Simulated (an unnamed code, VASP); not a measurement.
# Al2Ru: VASP beside the unnamed code

```
Al Ru
1.0
    -1.58409    1.58409    4.27473
     1.58409   -1.58409    4.27473
     1.58409    1.58409   -4.27473
Al Ru
2 1
Direct
  0.65908 0.65908 0.00000
  0.34092 0.34092 0.00000
  0.00000 0.00000 0.00000
```

Alike in both runs: task single point; functional PBEsol; k mesh 22 × 22 × 22; no spin polarisation.

|  | VASP | unnamed code |
| --- | --- | --- |
| version | VASP 6.6.1 | unnamed code |
| potentials or method | VASP PAW PBE potentials, release 64 (Al, Ru_pv) | scalar-relativistic, plane waves, PAW |
| plane-wave cutoff (eV) | 500 | 420 |
| occupations | methfessel-paxton of order 1, width 0.15 eV | cold, width 0.001 eV |
| valence electrons in the cell | 20 | 22 |

VASP gave:

```
gap on the k mesh at the Fermi level (eV)                     : none
pressure (GPa)                                                : -7.4
traceless stress, the component that is largest in VASP (GPa) : -0.19
rms of the force components (eV/Å)                            : 0.061
```

Which values does the unnamed code return?

gap on the k mesh at the Fermi level (eV): none; pressure (GPa): -7.4; traceless stress, the component that is largest in VASP (GPa): -0.22; rms of the force components (eV/Å): 0.063.

VASP's potentials were made for PBE, not for PBEsol. Atom by atom the forces differ by 0.002 eV/Å (rms over components). A gap of «none» marks a metal or a gap that the smearing closes. VASP's potentials hold 20 valence electrons a cell and the unnamed code's 22, so a difference there can come from the potentials and not from the codes.

Run times:

|  | VASP | unnamed code |
| --- | --- | --- |
| wall time | not given | 17 s |
| run on | 1 core | 2 threads |
| processor | Intel Xeon | Intel Xeon Platinum 8488C (Sapphire Rapids) |
| launch command | `mpirun -np 1 vasp_std > vasp.out` | `dft run input.yaml --threads 2 --pin off --max-ram 5120MiB --backend cpu --events-out ev --progress --plain --runs-dir out` |

Each time is that of a single run on a shared host, so it is rough. A run may also have computed things that aren't shown. The unnamed code was a development build. These times show the scale of the cost.
